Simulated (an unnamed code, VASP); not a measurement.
RbCl in VASP and in the unnamed code

File INCAR:

```
ALGO = Normal
EDIFF = 1E-6
ENCUT = 500
GGA = PS
GGA_COMPAT = False
ISIF = 2
ISMEAR = -1
LASPH = True
LCHARG = True
LELF = True
LREAL = False
LVHAR = True
LWAVE = False
NBANDS = 15
NELM = 120
PREC = Accurate
SIGMA = 0.02
```

The input KPOINTS:

```
k-points
0
Gamma
  7 7 7
```

Contents of POSCAR:

```
RbCl
1.0
    0.0000000000      3.2071649199      3.2071649199
    3.2071649199      0.0000000000      3.2071649199
    3.2071649199      3.2071649199      0.0000000000
Rb Cl
1 1
Direct
    0.0000000000      0.0000000000      0.0000000000
    0.5000000000      0.5000000000      0.5000000000
```

Input for the unnamed code:

```yaml
crystal:
  lattice:
    - [0.0, 3.2071649199, 3.2071649199]
    - [3.2071649199, 0.0, 3.2071649199]
    - [3.2071649199, 3.2071649199, 0.0]
  atoms:
    - { symbol: Rb, position: [0.0, 0.0, 0.0] }
    - { symbol: Cl, position: [0.5, 0.5, 0.5] }
kpoints:
  mp_grid: { grid: [7, 7, 7] }
  band_path:
    path:
      - [0.0, 0.0, 0.0]
      - [0.5, 0.0, 0.5]
      - [0.625, 0.25, 0.625]
      - [0.375, 0.375, 0.75]
      - [0.0, 0.0, 0.0]
      - [0.5, 0.5, 0.5]
      - [0.5, 0.25, 0.75]
      - [0.5, 0.0, 0.5]
    npoints: 5
scf:
  occupations: { method: fermi_dirac, width: 0.02 }
hamiltonian:
  xc: pbesol
  pseudopotentials: { kind: all_electron, lapw: { basis_error: 0.001 } }
output:
  forces: true
  stress: true
  eigenvalues: true
```

Change from the starting cell: volume scaled by 0.94.

Alike in both runs: task single point; functional PBEsol; k mesh 7 × 7 × 7; occupations fermi-dirac, width 0.02 eV; no spin polarisation.

|  | VASP | unnamed code |
| --- | --- | --- |
| version | VASP 6.6.1 | unnamed code |
| potentials or method | VASP PAW PBE potentials, release 64 (Rb_sv, Cl), cutoff 500 eV | all-electron LAPW, scalar-relativistic |

```csv
,VASP,unnamed code,unnamed code less VASP
gap on the k mesh at the Fermi level (eV),5.08,5.08,+0.005
pressure (GPa),1.2,1.1,-0.03
```

VASP's potentials were made for PBE, not for PBEsol. The unnamed code ran all-electron here, and VASP with PAW potentials.

How long it took:

- unnamed code: 5.6 s of wall time on 1 thread of an Arm Neoverse V2, started by `dft run input.yaml --threads 1 --pin off --max-ram 3072MiB --backend cpu --events-out ev --progress --plain --runs-dir out`.

Each run was timed once on a host shared with other jobs, which can slow it. A time includes anything else that the run computed. The unnamed code was a development build. These times show the scale of the cost.
